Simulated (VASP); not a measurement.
Here is a VASP 6.6.1 calculation.

INCAR

```
SYSTEM = Zn2BF
PREC = Accurate ; ENCUT = 600
EDIFF = 1E-7 ; ISMEAR = 0
SIGMA = 0.15 ; LREAL = .False.
LASPH = .True. ; NELM = 120
ALGO = Normal ; ISIF = 3
LWAVE = .False. ; LCHARG = .False.
GGA = PE ; IBRION = 2
NSW = 36 ; EDIFFG = -0.08
GGA_COMPAT = .False. ; NELMIN = 4
```

File KPOINTS:

```
regular mesh
0
Gamma
  5 5 3
  0 0 0
```

POSCAR

```
Zn2BF
1.0
    1.9857076600     -2.3015648700      0.0000000000
    1.9857076600      2.3015648700      0.0000000000
    0.0000000000      0.0000000000      5.2193140700
Zn B F
2 1 1
Direct
    0.0000000000      0.5000000000      0.0000000000
    0.5000000000      0.0000000000      0.0000000000
    0.0000000000      0.0000000000      0.5000000000
    0.0000000000      0.0000000000      0.0000000000
```

Potentials or basis: VASP PAW PBE potentials, release 64 (Zn, B, F).

Launch:

```sh
$ cat potpaw_PBE.64/Zn/POTCAR potpaw_PBE.64/B/POTCAR potpaw_PBE.64/F/POTCAR > POTCAR
$ mpirun -np 1 vasp_std > vasp.out
```

(1) Estimate the space group after relaxing (to 0.1 Å).

(2) Estimate the band gap on the k mesh.

## Answers

(1) Cmmm (No. 65).

(2) zero (bands 17 and 18 overlap by 1.32 eV).

Caveat: the k points lie up to 0.48 Å⁻¹ apart in the final cell, too coarse for converged energies and pressures of a metal.

Time and hardware: the PBE cell relaxation behind this (4 atoms in its input) needed 4.8 min of wall time on one MPI rank of Intel Xeon (Emerald Rapids). The host was shared, so the time is rough.
